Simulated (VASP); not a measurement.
Hf2Si: single point with PBE

Crystal: Hf2Si.

```xyz
6
Lattice="0.0000 3.9746 3.9746 3.9746 0.0000 3.9746 3.9746 3.9746 0.0000" Properties=species:S:1:pos:R:3 pbc="T T T"
Hf    4.9683    4.9683    4.9683
Hf    4.9683    2.9810    2.9810
Hf    2.9810    2.9810    4.9683
Hf    2.9810    4.9683    2.9810
Si    0.0000    0.0000    0.0000
Si    1.9873    1.9873    1.9873
```

```
Program             : VASP 6.6.1
Task                : single point
Functional          : PBE
Potentials or basis : VASP PAW PBE potentials, release 64 (Hf_pv, Si)
Cutoff              : 520 eV
k mesh              : 8 × 8 × 8
Occupations         : gaussian, width 0.1 eV
Spin                : no spin polarisation
```

```
Pressure               : -0.4 GPa
Band gap on the k mesh : zero (band 24 reaches 5.75 eV, above the bottom of band 25 at 4.80 eV)
```

Levels at points of the mesh, in eV from the Fermi level:
```tsv
k point	band 21	band 22	band 23	band 24	band 25	band 26	band 27	band 28
(0.00, 0.00, 0.00)	-2.60	-0.62	-0.62	-0.62	-0.61	-0.61	1.68	3.37
(0.50, 0.00, 0.00)	-1.07	-1.07	-0.25	-0.08	0.69	0.69	1.01	1.01
(0.50, 0.50, 0.00)	-1.32	-1.32	-0.02	-0.02	1.02	1.02	1.22	1.22
```

Run time: 2.2 min on 1 thread of Intel(R) Xeon(R) Platinum 8488C (Sapphire Rapids) (shared host), peak memory 0.29 GiB.

Caveat: spin-orbit coupling is left out, which moves the levels of the heavy elements.
